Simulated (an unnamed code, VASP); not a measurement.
# HfSiO4: VASP beside the unnamed code

```
Hf Si O
1.0
     3.61242    0.00000    0.00000
    -1.80621    3.12845    0.00000
     0.00000    0.00000    5.57750
Hf Si O
1 1 4
Direct
  0.00000 0.00000 0.50000
  0.00000 0.00000 0.00000
  0.66667 0.33333 0.27511
  0.33333 0.66667 0.72489
  0.33333 0.66667 0.27511
  0.66667 0.33333 0.72489
```

Change from the starting cell: species swapped into the MgAlB4 type (P6/mmm, No. 191).

Alike in both runs: functional PBE; k mesh 12 × 12 × 8; occupations gaussian, width 0.1 eV; no spin polarisation.

The unnamed code relaxed the structure, and its values are those at the end. VASP's run is a single point on that final structure, the one shown.

|  | VASP | unnamed code |
| --- | --- | --- |
| version | VASP 6.6.1 | unnamed code |
| potentials or method | VASP PAW PBE potentials, release 64 (Hf_pv, Si, O) | scalar-relativistic, plane waves, PAW |
| plane-wave cutoff (eV) | 520 | 420 |
| valence electrons in the cell | 38 | 54 |

```tsv
	VASP	unnamed code	unnamed code less VASP
gap on the k mesh at the Fermi level (eV)	none	none	-
pressure (GPa)	-1.5	0.0	+1.54
rms of the force components (eV/Å)	0.031	0.000	-0.0305
```

A gap of «none» marks a metal or a gap that the smearing closes. The functional is the same, so the differences come from potentials, cutoffs and numerics. VASP's potentials hold 38 valence electrons a cell and the unnamed code's 54, so a difference there can come from the potentials and not from the codes.

Spin-orbit coupling is off throughout.

How long it took:

|  | VASP | unnamed code |
| --- | --- | --- |
| wall time | not given | 125 s |
| run on | 1 core | 1 thread |
| processor | Intel Xeon 6975P-C (Granite Rapids) | Intel Xeon Platinum 8259CL (Skylake/Cascade Lake) |
| launch command | `mpirun -np 1 vasp_std > vasp.out` | `dft run input.yaml --threads 1 --pin off --max-ram 2560MiB --backend cpu --events-out ev --progress --plain --runs-dir out` |

Each time is that of a single run on a host shared with other jobs, which can slow it. The unnamed code's time covers its whole relaxation, of 7 steps. The unnamed code was a development build. These times show the scale of the cost.
